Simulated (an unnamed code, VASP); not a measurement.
One calculation of SrB2, two programs

```
Sr B
1.0
     0.00000    3.42662    3.42662
     3.42662    0.00000    3.42662
     3.42662    3.42662    0.00000
Sr B
2 4
Direct
  0.75000 0.75000 0.75000
  0.50000 0.50000 0.50000
  0.12500 0.12500 0.12500
  0.62500 0.12500 0.12500
  0.12500 0.62500 0.12500
  0.12500 0.12500 0.62500
```

Change from the starting cell: species swapped into the TmFe2 type (Fd-3m, No. 227).

Alike in both runs: functional PBE; k mesh 10 × 10 × 10; occupations gaussian, width 0.1 eV; no spin polarisation.

The unnamed code relaxed the structure, and its values are those at the end. VASP's run is a single point on that final structure, the one shown.

|  | VASP | unnamed code |
| --- | --- | --- |
| version | VASP 6.6.1 | unnamed code |
| potentials or method | VASP PAW PBE potentials, release 64 (Sr_sv, B) | scalar-relativistic, plane waves, PAW |
| plane-wave cutoff (eV) | 500 | 420 |
| valence electrons in the cell | 32 | 32 |

```tsv
	VASP	unnamed code	unnamed code less VASP
gap on the k mesh at the Fermi level (eV)	none	none	-
pressure (GPa)	0.6	0.0	-0.56
```

A gap of «none» marks a metal or a gap that the smearing closes.

Cost of the runs:

|  | unnamed code | VASP |
| --- | --- | --- |
| wall time | 14 s | not given |
| run on | 1 thread | 1 core |
| processor | Intel Xeon Platinum 8488C (Sapphire Rapids) | Intel Xeon 8259CL |
| launch command | `dft run input.yaml --threads 1 --pin off --max-ram 2560MiB --backend cpu --events-out ev --progress --plain --runs-dir out` | `mpirun -np 1 vasp_std > vasp.out` |

Each run was timed once on a shared host, so it is rough. The unnamed code's time covers its whole relaxation, of 4 steps. The unnamed code was a development build. These times show the scale of the cost.
